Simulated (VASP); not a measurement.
Wanted: the native input for a VASP 6.6.1 run.

```
Task                   : single point
Functional             : PBE
Potentials or basis    : VASP PAW PBE potentials, release 64 (Zr_sv)
Cutoff                 : 520 eV
k mesh                 : 11 × 6 × 1
Occupations            : gaussian, width 0.1 eV
Spin                   : no spin polarisation
Dipole correction      : yes
Further INCAR settings : ALGO = Fast; EDIFF = 1e-06; NBANDS = 84; ISYM = 0
```

The structure of Zr lies in POSCAR:

```
Zr
1.0
    3.2327898661      0.0000000000      0.0000000000
   -1.6163949330      5.8786051464      0.0000000000
    0.0000000000      0.0000000000     27.7192313898
Zr
12
Direct
    0.7856590942      0.5713181884      0.2705702728
    0.0545601641      0.1091203282      0.2853721907
    0.3990655137      0.7981310273      0.3593817801
    0.6679665836      0.3359331671      0.3741836980
    0.0124719331      0.0249438662      0.4481932874
    0.2813730030      0.5627460060      0.4629952053
    0.6258783526      0.2517567051      0.5370047947
    0.8947794225      0.7895588449      0.5518067126
    0.2392847720      0.4785695440      0.6258163020
    0.5081858419      0.0163716838      0.6406182199
    0.8526911914      0.7053823829      0.7146278093
    0.1215922614      0.2431845227      0.7294297272
```

One way to write it, as run:

INCAR

```
SYSTEM = Zr
PREC = Accurate
ENCUT = 520
EDIFF = 1E-6
ISMEAR = 0
SIGMA = 0.1
LREAL = .FALSE.
LASPH = .TRUE.
NELM = 100
ALGO = Fast
ISIF = 2
LWAVE = .FALSE.
LCHARG = .TRUE.
LDIPOL = .TRUE.
IDIPOL = 3
DIPOL = 0.5 0.5 0.500
GGA = PE
LVHAR = .TRUE.
LVACPOTAV = .TRUE.
ISYM = 0
NBANDS = 84
KPAR = 4
```

KPOINTS

```
regular mesh
0
G
  11 6 1
  0 0 0
```

Potentials or basis: VASP PAW PBE potentials, release 64 (Zr_sv).

Run with:

```sh
$ cat potpaw_PBE.64/Zr_sv/POTCAR > POTCAR
$ mpirun -np 4 vasp_std > vasp.out
```

Results of the run:

```yaml
Largest_force: 0.486 eV/Å
Band_gap_on_the_k_mesh: zero (bands 72 and 73 overlap by 0.46 eV)
```

Run time: 42 min on 4 MPI ranks on Oxide Virtual Turin-like Processor, with other jobs on the host, peak memory 1.2 GiB a rank.
